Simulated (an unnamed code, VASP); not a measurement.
**Two plane-wave programs on Cd3SeS2**

```
Cd Se S
1.0
     4.42732    0.00000    0.00000
     0.00000    4.42732    0.00000
     0.00000    0.00000    8.79674
Cd Se S
3 1 2
Direct
  0.00000 0.00000 0.00000
  0.00000 0.00000 0.38878
  0.00000 0.00000 0.61122
  0.50000 0.50000 0.00000
  0.50000 0.50000 0.82076
  0.50000 0.50000 0.17924
```

Alike in both runs: task relaxation of cell and atoms; functional PBE; k mesh 4 × 4 × 2; occupations gaussian, width 0.1 eV; no spin polarisation.

|  | VASP | unnamed code |
| --- | --- | --- |
| version | VASP 6.6.1 | unnamed code |
| potentials or method | VASP PAW PBE potentials, release 64 (Cd, Se, S), cutoff 600 eV | scalar-relativistic, plane waves, PAW |
| valence electrons in the cell | 54 | 88 |

The unnamed code gave:

* gap on the k mesh at the Fermi level, each at its own relaxed structure (eV): none
* relaxed volume (Å³/atom): 23.68
* relaxed cell length with the largest relative difference (Å): 9.412

What did VASP give for the same quantities?

gap on the k mesh at the Fermi level, each at its own relaxed structure (eV): none; relaxed volume (Å³/atom): 23.75; relaxed cell length with the largest relative difference (Å): 9.381.

A gap of «none» marks a metal or a gap that the smearing closes. VASP's potentials hold 54 valence electrons a cell and the unnamed code's 88, so a difference there can come from the potentials and not from the codes.

Noted on VASP's run: the volume moved by over 15 %.

Time and hardware:

|  | VASP | unnamed code |
| --- | --- | --- |
| wall time | not given | 93 s |
| run on | 1 core | 1 thread |
| processor | AMD EPYC 7R13 | Intel Xeon at 2.7 GHz |
| launch command | `mpirun -np 1 vasp_std > vasp.out` | `dft run input.yaml --threads 1 --pin off --max-ram 2560MiB --backend cpu --events-out ev --progress --plain --runs-dir out` |

Each run was timed once on a host shared with other jobs, which can slow it. The unnamed code's time covers its whole relaxation, of 11 steps. The unnamed code was a development build.
